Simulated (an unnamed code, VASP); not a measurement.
**V in VASP and in the unnamed code**

```
V
1.0
    -1.48344    1.48344    1.48344
     1.48344   -1.48344    1.48344
     1.48344    1.48344   -1.48344
V
1
Direct
  0.00000 0.00000 0.00000
```

Alike in both runs: task single point; functional r2SCAN; dispersion D3(BJ); k mesh 12 × 12 × 12; occupations fermi-dirac, width 0.05 eV; collinear spin.

```csv
,VASP,unnamed code
version,VASP 6.6.1,unnamed code
potentials or method,"VASP PAW PBE potentials, release 64 (V_sv)",unnamed-code PAW
plane-wave cutoff (eV),520,500
valence electrons in the cell,13,13
```

```tsv
	VASP	unnamed code	unnamed code less VASP
gap on the k mesh at the Fermi level (eV)	none	none	-
pressure (GPa)	-0.1	0.1	+0.22
net moment per atom (μB)	0.00	0.41	+0.414
size of the moment on the site where the two differ most (μB)	0.00	0.33	+0.333
```

The net moments are unlike, so the other rows may belong to different states. VASP's potentials were made for PBE, not for r2SCAN. Site moments also hang on the region over which each program counts them. A gap of «none» marks a metal or a gap that the smearing closes.

Noted on the unnamed code's run: the magnetic or orbital state may not be the lowest.

Cost of the runs:

- unnamed code: 6.8 s of wall time on 2 threads of an Arm Neoverse N1, started by `dft run input.yaml --threads 2 --pin off --max-ram 5120MiB --backend cpu --events-out ev --progress --plain --runs-dir out`.

Each run was timed once on a host shared with other jobs, which can slow it. A time includes anything else that the run computed. The unnamed code was a development build.
